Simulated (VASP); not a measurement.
# CdTe (P3m1) in VASP: single point with PBE

Aim: the single point of CdTe with PBE.

Everything below comes from runs of VASP 6.6.1. Logs are shortened: lines on timing, memory, paths and dates and some standing lists are left out, and cuts for length are marked.

## Step 1: The cell of the first run

It takes space group P3m1 (No. 156, trigonal). The conventional cell has a = 4.679 Å, b = 4.679 Å, c = 11.712 Å, α = 90.00°, β = 90.00°, γ = 120.00°. Cd (site symmetry 3m) has 4 Te at 2.87 to 3.12 Å within 3.8 Å. Within 3.8 Å of Cd (site symmetry 3m) lie 4 Te at 2.87 Å. Cd (site symmetry 3m) has 4 Te at 2.87 Å within 3.8 Å. Within 3.8 Å of Te (site symmetry 3m) lie 4 Cd at 2.87 to 3.12 Å. Te (site symmetry 3m) has 4 Cd at 2.87 Å within 3.8 Å. Te (site symmetry 3m) has 4 Cd at 2.87 Å within 3.8 Å.

## Step 2: Single point, PBE

Input file INCAR:

```
SYSTEM = CdTe
PREC = Accurate ; ENCUT = 500
EDIFF = 1E-6 ; ISMEAR = 0
SIGMA = 0.05 ; LREAL = .FALSE.
LASPH = .TRUE. ; NELM = 120
ALGO = Normal ; ISIF = 2
LWAVE = .FALSE. ; LCHARG = .FALSE.
GGA = PE ; NBANDS = 36
GGA_COMPAT = .FALSE.
```

Input file KPOINTS:

```
regular mesh
0
G
  8 8 3
  0 0 0
```

Input file POSCAR:

```
CdTe
1.0
    3.3086866844     -3.3086866844      0.0000000000
    3.3086866844      0.0000000000     -3.3086866844
    6.7617109361      6.7617109361      6.7617109361
Cd Te
3 3
Direct
    0.6666666667      0.6666666667      0.1223643332
    0.0000000000      0.0000000000      0.7748001276
    0.3333333333      0.3333333333      0.4485822304
    0.6666666667      0.6666666667      0.8563546019
    1.0000000000      1.0000000000      0.5301367047
    0.3333333333      0.3333333333      0.2039188075
```

Potentials or basis: VASP PAW PBE potentials, release 64 (Cd, Te).

Run with:

```sh
$ cat potpaw_PBE.64/Cd/POTCAR potpaw_PBE.64/Te/POTCAR > POTCAR
$ mpirun -np 1 vasp_std > vasp.out
```

OUTCAR:

```text
SYSTEM = CdTe
   PREC = Accurate
   ENCUT = 500
   EDIFF = 1E-6
   ISMEAR = 0
   LREAL = .FALSE.
   LASPH = .TRUE.
   NELM = 120
   ISIF = 2
   GGA = PE

 ion  position               nearest neighbor table
   1  0.667  0.667  0.122-   6 2.87   6 2.87   6 2.87   4 3.12
   2  0.000  0.000  0.775-   4 2.87   4 2.87   4 2.87   5 2.87
   3  0.333  0.333  0.449-   5 2.87   5 2.87   5 2.87   6 2.87
   4  0.667  0.667  0.856-   2 2.87   2 2.87   2 2.87   1 3.12
   5  0.000  0.000  0.530-   3 2.87   3 2.87   3 2.87   2 2.87
   6  0.333  0.333  0.204-   1 2.87   1 2.87   3 2.87   1 2.87

  LATTYP: Found a hexagonal cell.
 ALAT       =     4.6791895827
 C/A-ratio  =     2.5029177981

  Lattice vectors:

 A1 = (  -3.3086866844,   0.0000000000,   3.3086866844)
 A2 = (   3.3086866844,  -3.3086866844,   0.0000000000)
 A3 = (   6.7617109361,   6.7617109361,   6.7617109361)

Analysis of symmetry for initial positions (statically):
=====================================================================
 Subroutine PRICEL returns:
 Original cell was already a primitive cell.

 Routine SETGRP: Setting up the symmetry group for a
 hexagonal supercell.

 Subroutine GETGRP returns: Found  6 space group operations
 (whereof  6 operations were pure point group operations)
 out of a pool of 24 trial point group operations.

The static configuration has the point symmetry C_3v.

Analysis of symmetry for dynamics (positions and initial velocities):
=====================================================================
 Subroutine PRICEL returns:
 Original cell was already a primitive cell.

 Routine SETGRP: Setting up the symmetry group for a
 hexagonal supercell.

 Subroutine GETGRP returns: Found  6 space group operations
 (whereof  6 operations were pure point group operations)
 out of a pool of 24 trial point group operations.

The dynamic configuration has the point symmetry C_3v.

 Subroutine INISYM returns: Found  6 space group operations
 (whereof  6 operations are pure point group operations),
 and found     1 'primitive' translations

----------------------------------------------------------------------------------------

                                     Primitive cell

  volume of cell :     222.0696

  direct lattice vectors                    reciprocal lattice vectors
     3.308686684 -3.308686684  0.000000000     0.100744907 -0.201489815  0.100744907
     3.308686684  0.000000000 -3.308686684     0.100744907  0.100744907 -0.201489815
     6.761710936  6.761710936  6.761710936     0.049297188  0.049297188  0.049297188

  length of vectors
     4.679189583  4.679189583 11.711626887     0.246773617  0.246773617  0.085385234

  position of ions in fractional coordinates (direct lattice)
     0.666666667  0.666666667  0.122364333
     0.000000000  0.000000000  0.774800128
     0.333333333  0.333333333  0.448582230
     0.666666667  0.666666667  0.856354602
     0.000000000  0.000000000  0.530136705
     0.333333333  0.333333333  0.203918808

  ion indices of the primitive-cell ions
   primitive index   ion index
                 1           1
                 2           2
                 3           3
                 4           4
                 5           5
                 6           6

----------------------------------------------------------------------------------------

 KPOINTS: regular mesh

Automatic generation of k-mesh.
 Grid dimensions read from file:
 generate k-points for:    8    8    3

 Generating k-lattice:

  Cartesian coordinates                     Fractional coordinates (reciprocal lattice)
     0.012593113 -0.025186227  0.012593113     0.125000000  0.000000000  0.000000000
     0.012593113  0.012593113 -0.025186227     0.000000000  0.125000000  0.000000000
     0.016432396  0.016432396  0.016432396     0.000000000  0.000000000  0.333333333

  Length of vectors
     0.030846702  0.030846702  0.028461745

  Shift w.r.t. Gamma in fractional coordinates (k-lattice)
     0.000000000  0.000000000  0.000000000

 Subroutine IBZKPT returns following result:
 ===========================================

 Found     25 irreducible k-points:

 Following reciprocal coordinates:
            Coordinates               Weight
  0.000000  0.000000  0.000000      1.000000
  0.125000  0.000000  0.000000      6.000000
  0.250000  0.000000  0.000000      6.000000
  0.375000  0.000000  0.000000      6.000000
  0.500000  0.000000  0.000000      3.000000
  0.250000  0.125000  0.000000      6.000000
[... 16 lines left out ...]
  0.375000  0.500000  0.333333     12.000000
  0.500000  0.250000  0.333333     12.000000
   k-points           NKPTS =     25   k-points in BZ     NKDIM =     25   number of bands    NBANDS=     36
   number of dos      NEDOS =    301   number of ions     NIONS =      6
   total plane-waves  NPLWV = 116640
   dimension x,y,z NGX =    36 NGY =   36 NGZ =   90
   dimension x,y,z NGXF=    72 NGYF=   72 NGZF=  180
   ions per type =               3   3
   NGX,Y,Z   is equivalent  to a cutoff of  12.79, 12.79, 12.78 a.u.
   NGXF,Y,Z  is equivalent  to a cutoff of  25.58, 25.58, 25.55 a.u.
 SYSTEM =  CdTe
   PREC   = accura    normal or accurate (medium, high low for compatibility)
   ISTART =      0    job   : 0-new  1-cont  2-samecut
   ICHARG =      2    charge: 1-file 2-atom 10-const
   ISPIN  =      1    spin polarized calculation?
   LNONCOLLINEAR =      F non collinear calculations
   LSORBIT =      F    spin-orbit coupling
   LASPH  =      T    aspherical Exc in radial PAW
   ENCUT  =  500.0 eV  36.75 Ry    6.06 a.u.   8.53  8.53 21.35*2*pi/ulx,y,z
   NELM   =    120;   NELMIN=  2; NELMDL= -5     # of ELM steps
   EDIFF  = 0.1E-05   stopping-criterion for ELM
   LREAL  =      F    real-space projection
   EDIFFG = 0.1E-04   stopping-criterion for IOM
   NSW    =      0    number of steps for IOM
   IBRION =     -1    ionic relax: 0-MD 1-quasi-New 2-CG
   NFREE  =      0    steps in history (QN), initial steepest desc. (CG)
   ISIF   =      2    stress and relaxation
   ISYM   =      2    0-nonsym 1-usesym 2-fastsym
   POTIM  = 0.5000    time-step for ionic-motion
   TEBEG  =    0.0;   TEEND  =   0.0 temperature during run
   PSTRESS=    0.0 pullay stress
   NELECT =      54.0000    total number of electrons
   NUPDOWN=      -1.0000    fix difference up-down
   EMIN   =  10.00;   EMAX   =-10.00  energy-range for DOS
   EFERMI =   0.00;   METHOD = LEGACY
   ISMEAR =     0;   SIGMA  =   0.05  broadening in eV -4-tet -1-fermi 0-gaus
   EFERMI_NEDOS =   21; number of points for ismear=-14 and -15
   IALGO  =     38    algorithm
   IMIX   =      4    mixing-type and parameters
     AMIX     =   0.40;   BMIX     =  1.00
     AMIX_MAG =   1.60;   BMIX_MAG =  1.00
  volume/ion in A,a.u.               =      37.01       249.77
  Fermi-wavevector in a.u.,A,eV,Ry     =   1.021825  1.930969 14.206191  1.044126
  Thomas-Fermi vector in A             =   2.155470
   LORBIT       =      0    0 simple, 1 ext, 2 COOP (PROOUT), +10 PAW based schemes
   GGA     = PE    functional components
   LHFCALC =     F    Hartree Fock is set to
   AEXX    =    0.0000 exact exchange contribution
   IVDW    =     0    specifies the selected vdW correction
   LEPSILON=     F    determine dielectric tensor
   LRPA    =     F    only Hartree local field effects (RPA)
 non-spin polarized calculation
 Gauss-broadening in eV      SIGMA  =   0.05
  energy-cutoff  :      500.00
  volume of cell :      222.07
 maximum number of plane-waves:      5683
 NGX is ok and might be reduce to    36
   NGX = 17   NGY = 17   NGZ = 43

 number of electron      54.0000000 magnetization

 Free energy of the ion-electron system (eV)
  ---------------------------------------------------
  ext. energy  EPLUGINS =         0.00000000
  ---------------------------------------------------
  free energy    TOTEN  =       -14.35387419 eV

  energy without entropy =      -14.35387419  energy(sigma->0) =      -14.35387419

 E-fermi :   1.9102     XC(G=0):  -8.2149

 val. band max:        1.6691328238   @ k =   0.0000   0.0000   0.0000
 cond. band min:       2.1445943435   @ k =   0.0000   0.0000   0.0000
 fundamental gap:      0.4754615197
 Fermi energy:         1.9101917693

 k-point     1 :       0.0000    0.0000    0.0000
  band No.  band energies     occupation
      1      -9.2001      2.00000
      2      -8.9802      2.00000
      3      -8.7239      2.00000
      4      -6.5016      2.00000
      5      -6.5016      2.00000
      6      -6.4409      2.00000
[... 28 lines left out ...]
     35       6.8176      0.00000
     36       6.9599      0.00000

 k-point     2 :       0.1250    0.0000    0.0000
  band No.  band energies     occupation
      1      -9.1597      2.00000
      2      -8.9519      2.00000
      3      -8.6943      2.00000
      4      -6.4907      2.00000
      5      -6.4773      2.00000
      6      -6.4378      2.00000
[... 28 lines left out ...]
     35       6.7361      0.00000
     36       7.0156      0.00000

 k-point     3 :       0.2500    0.0000    0.0000
  band No.  band energies     occupation
      1      -9.0614      2.00000
      2      -8.8845      2.00000
      3      -8.6236      2.00000
      4      -6.4651      2.00000
      5      -6.4386      2.00000
      6      -6.4048      2.00000
[... 28 lines left out ...]
     35       7.0839      0.00000
     36       7.2045      0.00000

 k-point     4 :       0.3750    0.0000    0.0000
  band No.  band energies     occupation
      1      -8.9627      2.00000
      2      -8.8191      2.00000
      3      -8.5543      2.00000
      4      -6.4416      2.00000
      5      -6.4240      2.00000
      6      -6.3826      2.00000
[... 28 lines left out ...]
     35       7.4317      0.00000
     36       7.6933      0.00000

 k-point     5 :       0.5000    0.0000    0.0000
  band No.  band energies     occupation
      1      -8.9218      2.00000
      2      -8.7928      2.00000
      3      -8.5261      2.00000
      4      -6.4327      2.00000
      5      -6.4197      2.00000
      6      -6.3746      2.00000
[... 655 lines left out ...]
 k-point    22 :       0.5000    0.1250    0.3333
  band No.  band energies     occupation
      1      -8.9231      2.00000
      2      -8.7920      2.00000
      3      -8.5270      2.00000
      4      -6.4342      2.00000
      5      -6.4142      2.00000
      6      -6.3799      2.00000
[... 28 lines left out ...]
     35       7.3733      0.00000
     36       8.1981      0.00000

 k-point    23 :       0.3750    0.5000    0.3333
  band No.  band energies     occupation
      1      -8.9223      2.00000
      2      -8.7932      2.00000
      3      -8.5266      2.00000
      4      -6.4339      2.00000
      5      -6.4135      2.00000
      6      -6.3803      2.00000
[... 28 lines left out ...]
     35       7.2429      0.00000
     36       8.3960      0.00000

 k-point    24 :       0.5000    0.2500    0.3333
  band No.  band energies     occupation
      1      -8.9230      2.00000
      2      -8.7933      2.00000
      3      -8.5271      2.00000
      4      -6.4342      2.00000
      5      -6.4068      2.00000
      6      -6.3863      2.00000
[... 28 lines left out ...]
     35       7.2286      0.00000
     36       7.6001      0.00000

 [... further k-points ...]
[... 5 lines left out ...]
  --------------------------------------------------------------------------------------
  -------------------------------------------------------------------------------------
  Total       -0.5764214     -0.5764214     -0.5764214     -0.4937579     -0.4937579     -0.4937579
  in kB       -4.1587378     -4.1587378     -4.1587378     -3.5623409     -3.5623409     -3.5623409
  external PRESSURE =      -4.1587378 kB  Pullay stress =       0.0000000 kB

 VOLUME and BASIS-vectors are now :
 -----------------------------------------------------------------------------
  energy-cutoff  :      500.00
  volume of cell :      222.07
      direct lattice vectors                 reciprocal lattice vectors
     3.308686684 -3.308686684  0.000000000     0.100744907 -0.201489815  0.100744907
     3.308686684  0.000000000 -3.308686684     0.100744907  0.100744907 -0.201489815
     6.761710936  6.761710936  6.761710936     0.049297188  0.049297188  0.049297188

 POSITION                                       TOTAL-FORCE (eV/Angst)
 -----------------------------------------------------------------------------------
      5.23897     -1.37840     -1.37840        -0.264289     -0.264289     -0.264289
      5.23897      5.23897      5.23897         0.062117      0.062117      0.062117
      5.23897      1.93029      1.93029         0.050461      0.050461      0.050461
     10.20200      3.58463      3.58463         0.310718      0.310718      0.310718
      3.58463      3.58463      3.58463        -0.050455     -0.050455     -0.050455
      3.58463      0.27594      0.27594        -0.108552     -0.108552     -0.108552
 -----------------------------------------------------------------------------------
    total drift:                               -0.000172     -0.000172     -0.000172

  FREE ENERGIE OF THE ION-ELECTRON SYSTEM (eV)
  ---------------------------------------------------
  free  energy   TOTEN  =       -14.3538741940 eV

  energy  without entropy=      -14.3538741940  energy(sigma->0) =      -14.35387419
```

It took 4.4 min on 1 thread of Intel Xeon 6975P-C, shared host; peak memory 0.42 GiB.

Results:

```yaml
Free_energy: -14.3539 eV
Pressure: -0.4 GPa
Largest_force: 0.538 eV/Å
Band_gap_on_the_k_mesh: 0.48 eV
```

Forces on the atoms (eV/Å):
```
Cd  -0.264 -0.264 -0.264
Cd   0.062  0.062  0.062
Cd   0.050  0.050  0.050
Te   0.311  0.311  0.311
Te  -0.050 -0.050 -0.050
Te  -0.109 -0.109 -0.109
```

Caveat: spin-orbit coupling is left out, which moves the levels of the heavy elements.
